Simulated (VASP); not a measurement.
# Mg3ZrN3 (P-62m) in VASP: single point with PBE

Aim: the single point of Mg3ZrN3 with PBE.

Everything below comes from runs of VASP 6.6.1. Logs are shortened: lines on timing, memory, paths and dates and some standing lists are left out, and cuts for length are marked.

## (1) The cell of the first run

The structure is hexagonal, space group P-62m (No. 189). The conventional cell has a = 5.241 Å, b = 5.241 Å, c = 3.936 Å, α = 90.00°, β = 90.00°, γ = 120.00°. Mg (site symmetry m2m) has 6 N at 2.38 to 2.87 Å and 4 Mg at 2.65 Å and 2 Zr at 3.09 Å within 3.1 Å. Within 2.6 Å of Zr (site symmetry -62m) lie 2 N at 1.97 Å. N (site symmetry -6) has 6 Mg at 2.49 Å and 3 Zr at 3.03 Å and 3 N at 3.03 Å within 3.3 Å. N (site symmetry -62m) has 2 Zr at 1.97 Å and 3 Mg at 2.38 Å within 2.6 Å.

The cell was generated, and may not be a known phase.

## (2) Single point, PBE

Contents of INCAR:

```
SYSTEM = Mg3ZrN3
PREC     = Accurate       ! precision mode
ENCUT    = 600            ! plane-wave cutoff, eV
EDIFF    = 1E-6           ! SCF threshold, eV
ISMEAR   = 0              ! smearing method
SIGMA    = 0.15           ! smearing width, eV
LREAL    = .FALSE.        ! projectors in reciprocal space
LASPH    = .TRUE.         ! aspherical terms in the spheres
NELM     = 120            ! most SCF steps
ALGO     = Normal         ! electronic algorithm
ISIF     = 2              ! what is computed and relaxed
LWAVE    = .FALSE.        ! write WAVECAR
LCHARG   = .FALSE.        ! write CHGCAR
GGA      = PE             ! functional
NBANDS   = 26             ! bands
GGA_COMPAT= .FALSE.
```

Contents of KPOINTS:

```
Automatic mesh
0
G
  3 3 3
  0 0 0
```

Contents of POSCAR:

```
Mg3ZrN3
1.0
    5.2410632894     -0.0000000029      0.0000000000
   -2.6205316421      4.5388939529      0.0000000000
    0.0000000000      0.0000000000      3.9359293375
Mg Zr N
3 1 3
Direct
    0.5466925838      0.0000000000      0.0000000000
    0.0000000000      0.5466925838      0.0000000000
    0.4533074162      0.4533074162      0.0000000000
    0.0000000000      0.0000000000      0.5000000000
    0.3333333333      0.6666666667      0.5000000000
    0.6666666667      0.3333333333      0.5000000000
    0.0000000000      0.0000000000      0.0000000000
```

Potentials or basis: VASP PAW PBE potentials, release 64 (Mg, Zr_sv, N).

Run with:

```console
$ cat potpaw_PBE.64/Mg/POTCAR potpaw_PBE.64/Zr_sv/POTCAR potpaw_PBE.64/N/POTCAR > POTCAR
$ mpirun -np 1 vasp_std > vasp.out
```

OUTCAR:

```text
SYSTEM = Mg3ZrN3
   PREC = Accurate
   ENCUT = 600
   EDIFF = 1E-6
   ISMEAR = 0
   LREAL = .FALSE.
   LASPH = .TRUE.
   NELM = 120
   ISIF = 2
   GGA = PE

 ion  position               nearest neighbor table
   1  0.547  0.000  0.000-   7 2.38   6 2.49   6 2.49   5 2.49   5 2.49   3 2.65   3 2.65   2 2.65
                             2 2.65   4 3.09   4 3.09   4 3.48   4 3.48
   2  0.000  0.547  0.000-   7 2.38   5 2.49   5 2.49   6 2.49   6 2.49   3 2.65   3 2.65   1 2.65
                             1 2.65   4 3.09   4 3.09   4 3.48   4 3.48
   3  0.453  0.453  0.000-   7 2.38   5 2.49   5 2.49   6 2.49   6 2.49   1 2.65   1 2.65   2 2.65
                             2 2.65   4 3.09   4 3.09   4 3.48   4 3.48
   4  0.000  0.000  0.500-   7 1.97   7 1.97   2 3.09   2 3.09   1 3.09   1 3.09   3 3.09   3 3.09
                             2 3.48   2 3.48   1 3.48   1 3.48   3 3.48   3 3.48
   5  0.333  0.667  0.500-   2 2.49   2 2.49   1 2.49   1 2.49   3 2.49   3 2.49
   6  0.667  0.333  0.500-   1 2.49   1 2.49   2 2.49   2 2.49   3 2.49   3 2.49
   7  0.000  0.000  0.000-   4 1.97   4 1.97   2 2.38   1 2.38   3 2.38

  LATTYP: Found a hexagonal cell.
 ALAT       =     5.2410632894
 C/A-ratio  =     0.7509791659

  Lattice vectors:

 A1 = (   5.2410632894,  -0.0000000029,   0.0000000000)
 A2 = (  -2.6205316421,   4.5388939529,   0.0000000000)
 A3 = (   0.0000000000,   0.0000000000,   3.9359293375)

Analysis of symmetry for initial positions (statically):
=====================================================================
 Subroutine PRICEL returns:
 Original cell was already a primitive cell.

 Routine SETGRP: Setting up the symmetry group for a
 hexagonal supercell.

 Subroutine GETGRP returns: Found 12 space group operations
 (whereof 12 operations were pure point group operations)
 out of a pool of 24 trial point group operations.

The static configuration has the point symmetry D_3h.

Analysis of symmetry for dynamics (positions and initial velocities):
=====================================================================
 Subroutine PRICEL returns:
 Original cell was already a primitive cell.

 Routine SETGRP: Setting up the symmetry group for a
 hexagonal supercell.

 Subroutine GETGRP returns: Found 12 space group operations
 (whereof 12 operations were pure point group operations)
 out of a pool of 24 trial point group operations.

The dynamic configuration has the point symmetry D_3h.

 Subroutine INISYM returns: Found 12 space group operations
 (whereof 12 operations are pure point group operations),
 and found     1 'primitive' translations

----------------------------------------------------------------------------------------

                                     Primitive cell

  volume of cell :      93.6304

  direct lattice vectors                    reciprocal lattice vectors
     5.241063289 -0.000000003  0.000000000     0.190800978  0.110158996  0.000000000
    -2.620531642  4.538893953  0.000000000     0.000000000  0.220317992  0.000000000
     0.000000000  0.000000000  3.935929338     0.000000000  0.000000000  0.254069602

  length of vectors
     5.241063289  5.241063289  3.935929338     0.220317992  0.220317992  0.254069602

  position of ions in fractional coordinates (direct lattice)
     0.546692584  0.000000000  0.000000000
     1.000000000  0.546692584  0.000000000
     0.453307416  0.453307416  0.000000000
     0.000000000  0.000000000  0.500000000
     0.333333333  0.666666667  0.500000000
     0.666666667  0.333333333  0.500000000
     0.000000000  0.000000000  0.000000000

  ion indices of the primitive-cell ions
   primitive index   ion index
                 1           1
                 2           2
                 3           3
                 4           4
                 5           5
                 6           6
                 7           7

----------------------------------------------------------------------------------------

 KPOINTS: Automatic mesh

Automatic generation of k-mesh.
 Grid dimensions read from file:
 generate k-points for:    3    3    3

 Generating k-lattice:

  Cartesian coordinates                     Fractional coordinates (reciprocal lattice)
     0.063600326  0.036719665  0.000000000     0.333333333 -0.000000000  0.000000000
     0.000000000  0.073439331  0.000000000     0.000000000  0.333333333  0.000000000
     0.000000000  0.000000000  0.084689867     0.000000000  0.000000000  0.333333333

  Length of vectors
     0.073439331  0.073439331  0.084689867

  Shift w.r.t. Gamma in fractional coordinates (k-lattice)
     0.000000000  0.000000000  0.000000000

 Subroutine IBZKPT returns following result:
 ===========================================

 Found      6 irreducible k-points:

 Following reciprocal coordinates:
            Coordinates               Weight
  0.000000  0.000000  0.000000      1.000000
  0.333333 -0.000000  0.000000      6.000000
  0.333333  0.333333  0.000000      2.000000
  0.000000  0.000000  0.333333      2.000000
  0.333333 -0.000000  0.333333     12.000000
  0.333333  0.333333  0.333333      4.000000
   k-points           NKPTS =      6   k-points in BZ     NKDIM =      6   number of bands    NBANDS=     26
   number of dos      NEDOS =    301   number of ions     NIONS =      7
   total plane-waves  NPLWV =  56448
   dimension x,y,z NGX =    42 NGY =   42 NGZ =   32
   dimension x,y,z NGXF=    84 NGYF=   84 NGZF=   64
   ions per type =               3   1   3
   NGX,Y,Z   is equivalent  to a cutoff of  13.32, 13.32, 13.52 a.u.
   NGXF,Y,Z  is equivalent  to a cutoff of  26.64, 26.64, 27.03 a.u.
 SYSTEM =  Mg3ZrN3
   PREC   = accura    normal or accurate (medium, high low for compatibility)
   ISTART =      0    job   : 0-new  1-cont  2-samecut
   ICHARG =      2    charge: 1-file 2-atom 10-const
   ISPIN  =      1    spin polarized calculation?
   LNONCOLLINEAR =      F non collinear calculations
   LSORBIT =      F    spin-orbit coupling
   LASPH  =      T    aspherical Exc in radial PAW
   ENCUT  =  600.0 eV  44.10 Ry    6.64 a.u.  10.47 10.47  7.86*2*pi/ulx,y,z
   NELM   =    120;   NELMIN=  2; NELMDL= -5     # of ELM steps
   EDIFF  = 0.1E-05   stopping-criterion for ELM
   LREAL  =      F    real-space projection
   EDIFFG = 0.1E-04   stopping-criterion for IOM
   NSW    =      0    number of steps for IOM
   IBRION =     -1    ionic relax: 0-MD 1-quasi-New 2-CG
   NFREE  =      0    steps in history (QN), initial steepest desc. (CG)
   ISIF   =      2    stress and relaxation
   ISYM   =      2    0-nonsym 1-usesym 2-fastsym
   POTIM  = 0.5000    time-step for ionic-motion
   TEBEG  =    0.0;   TEEND  =   0.0 temperature during run
   PSTRESS=    0.0 pullay stress
   NELECT =      33.0000    total number of electrons
   NUPDOWN=      -1.0000    fix difference up-down
   EMIN   =  10.00;   EMAX   =-10.00  energy-range for DOS
   EFERMI =   0.00;   METHOD = LEGACY
   ISMEAR =     0;   SIGMA  =   0.15  broadening in eV -4-tet -1-fermi 0-gaus
   EFERMI_NEDOS =   21; number of points for ismear=-14 and -15
   IALGO  =     38    algorithm
   IMIX   =      4    mixing-type and parameters
     AMIX     =   0.40;   BMIX     =  1.00
     AMIX_MAG =   1.60;   BMIX_MAG =  1.00
  volume/ion in A,a.u.               =      13.38        90.26
  Fermi-wavevector in a.u.,A,eV,Ry     =   1.156398  2.185275 18.194469  1.337256
  Thomas-Fermi vector in A             =   2.293018
   LORBIT       =      0    0 simple, 1 ext, 2 COOP (PROOUT), +10 PAW based schemes
   GGA     = PE    functional components
   LHFCALC =     F    Hartree Fock is set to
   AEXX    =    0.0000 exact exchange contribution
   IVDW    =     0    specifies the selected vdW correction
   LEPSILON=     F    determine dielectric tensor
   LRPA    =     F    only Hartree local field effects (RPA)
 non-spin polarized calculation
 Gauss-broadening in eV      SIGMA  =   0.15
  energy-cutoff  :      600.00
  volume of cell :       93.63
 maximum number of plane-waves:      3166
 NGX is ok and might be reduce to    42

 number of electron      33.0000002 magnetization

 Free energy of the ion-electron system (eV)
  ---------------------------------------------------
  ext. energy  EPLUGINS =         0.00000000
  ---------------------------------------------------
  free energy    TOTEN  =       -37.56351529 eV

  energy without entropy =      -37.53993836  energy(sigma->0) =      -37.55172682

 E-fermi :   6.3274     XC(G=0): -10.4892

 val. band max:        6.1103006258   @ k =   0.3333   0.3333   0.0000
 cond. band min:       6.3621042353   @ k =   0.3333  -0.0000   0.0000
 fundamental gap:      0.2518036095
 Fermi energy:         6.3274444991

 k-point     1 :       0.0000    0.0000    0.0000
  band No.  band energies     occupation
      1     -43.5628      2.00000
      2     -21.8348      2.00000
      3     -21.6541      2.00000
      4     -21.6541      2.00000
      5      -9.3527      2.00000
      6      -7.6835      2.00000
[... 18 lines left out ...]
     25      11.2802      0.00000
     26      12.6583      0.00000

 k-point     2 :       0.3333   -0.0000    0.0000
  band No.  band energies     occupation
      1     -43.5627      2.00000
      2     -21.8348      2.00000
      3     -21.6584      2.00000
      4     -21.6551      2.00000
      5      -9.2690      2.00000
      6      -7.4952      2.00000
[... 18 lines left out ...]
     25      11.9951      0.00000
     26      13.1388      0.00000

 k-point     3 :       0.3333    0.3333    0.0000
  band No.  band energies     occupation
      1     -43.5627      2.00000
      2     -21.8348      2.00000
      3     -21.6580      2.00000
      4     -21.6580      2.00000
      5      -9.2295      2.00000
      6      -7.1909      2.00000
[... 18 lines left out ...]
     25      12.3629      0.00000
     26      12.5856      0.00000

 k-point     4 :       0.0000    0.0000    0.3333
  band No.  band energies     occupation
      1     -43.5583      2.00000
      2     -22.0368      2.00000
      3     -21.6424      2.00000
      4     -21.6424      2.00000
      5      -7.9712      2.00000
      6      -7.4048      2.00000
[... 18 lines left out ...]
     25      10.8380      0.00000
     26      12.2118      0.00000

 k-point     5 :       0.3333   -0.0000    0.3333
  band No.  band energies     occupation
      1     -43.5583      2.00000
      2     -22.0359      2.00000
      3     -21.6460      2.00000
      4     -21.6431      2.00000
      5      -7.8319      2.00000
      6      -7.2624      2.00000
[... 18 lines left out ...]
     25      10.5559      0.00000
     26      11.7385      0.00000

 k-point     6 :       0.3333    0.3333    0.3333
  band No.  band energies     occupation
      1     -43.5582      2.00000
      2     -22.0355      2.00000
      3     -21.6456      2.00000
      4     -21.6456      2.00000
      5      -7.7742      2.00000
      6      -6.9985      2.00000
[... 18 lines left out ...]
     25      11.6236      0.00000
     26      11.6236      0.00000

------------------------ aborting loop because EDIFF is reached ----------------------------------------

  FORCE on cell =-STRESS in cart. coord.  units (eV):
  Direction    XX          YY          ZZ          XY          YZ          ZX
  --------------------------------------------------------------------------------------
  -------------------------------------------------------------------------------------
  Total       -0.1559799     -0.1559799     -0.1570748     -0.0000000      0.0000000      0.0000000
  in kB       -2.6690859     -2.6690859     -2.6878208     -0.0000000      0.0000000      0.0000000
  external PRESSURE =      -2.6753309 kB  Pullay stress =       0.0000000 kB

 VOLUME and BASIS-vectors are now :
 -----------------------------------------------------------------------------
  energy-cutoff  :      600.00
  volume of cell :       93.63
      direct lattice vectors                 reciprocal lattice vectors
     5.241063289 -0.000000003  0.000000000     0.190800978  0.110158996  0.000000000
    -2.620531642  4.538893953  0.000000000     0.000000000  0.220317992  0.000000000
     0.000000000  0.000000000  3.935929338     0.000000000  0.000000000  0.254069602

 POSITION                                       TOTAL-FORCE (eV/Angst)
 -----------------------------------------------------------------------------------
      2.86525     -0.00000      0.00000         0.009937     -0.000000      0.000000
     -1.43263      2.48138      0.00000        -0.004969      0.008606     -0.000000
      1.18791      2.05751      0.00000        -0.004969     -0.008606     -0.000000
      0.00000      0.00000      1.96796         0.000000      0.000000     -0.000000
      0.00000      3.02593      1.96796         0.000000      0.000000     -0.000000
      2.62053      1.51296      1.96796        -0.000000      0.000000     -0.000000
      0.00000      0.00000      0.00000         0.000000      0.000000     -0.000000
 -----------------------------------------------------------------------------------
    total drift:                                0.000000      0.000000     -0.000000

  FREE ENERGIE OF THE ION-ELECTRON SYSTEM (eV)
  ---------------------------------------------------
  free  energy   TOTEN  =       -37.5635152900 eV

  energy  without entropy=      -37.5399383590  energy(sigma->0) =      -37.55172682
```

Wall time 42 s (1 thread of Intel Xeon (Emerald Rapids), shared host); peak memory 0.24 GiB.

Results:

```yaml
Free_energy: -37.5635 eV
Pressure: -0.3 GPa
Largest_force: 0.010 eV/Å
Band_gap_on_the_k_mesh: zero (an odd number of electrons rules out a gap without spin polarisation)
```

Forces in eV/Å, atoms in the order of the input:
```
Mg   0.010  0.000  0.000
Mg  -0.005  0.009  0.000
Mg  -0.005 -0.009  0.000
Zr   0.000  0.000  0.000
N    0.000  0.000  0.000
N    0.000  0.000  0.000
N    0.000  0.000  0.000
```

Caveat: the k points lie up to 0.53 Å⁻¹ apart, too coarse for converged energies and pressures of a metal; an odd number of electrons without spin polarisation forces a metal; a magnetic or distorted state may lie lower.

The gap in the log of VASP goes by the Fermi energy; the results here count the filled bands.